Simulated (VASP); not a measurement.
**Rh: single point with PBE**

The system is Rh.

```
Rh
1.0
     0.00000    1.93384    1.93384
     1.93384    0.00000    1.93384
     1.93384    1.93384    0.00000
Rh
1
Direct
  0.00000 0.00000 0.00000
```

```json
{
 "Program": "VASP 6.6.1",
 "Task": "single point",
 "Functional": "PBE",
 "Potentials or basis": "VASP PAW PBE potentials, release 64 (Rh_pv)",
 "Cutoff": "500 eV",
 "k mesh": "18 × 18 × 18",
 "Occupations": "gaussian, width 0.1 eV",
 "Spin": "no spin polarisation",
 "Dipole correction": "no",
 "Further INCAR settings": "ALGO = Normal; EDIFF = 1e-06; NBANDS = 14"
}
```

```yaml
Pressure: -6.9 GPa
Band_gap_on_the_k_mesh: zero (an odd number of electrons rules out a gap without spin polarisation)
```

Levels at points of the mesh, in eV from the Fermi level:
```csv
k point,band 4,band 5,band 6,band 7,band 8,band 9,band 10,band 11
"(0.00, 0.00, 0.00)",-7.59,-2.85,-2.85,-2.85,-0.92,-0.92,16.02,20.67
"(0.50, 0.00, 0.00)",-5.71,-2.92,-2.92,0.51,0.51,0.79,8.13,15.50
"(0.50, 0.50, 0.00)",-5.85,-5.51,0.48,0.89,0.89,3.21,11.64,13.02
```

Run time: 23 s on 1 thread of Intel Xeon 8481C, on a shared host, peak memory 0.15 GiB.

Caveat: the cell stands under tension.
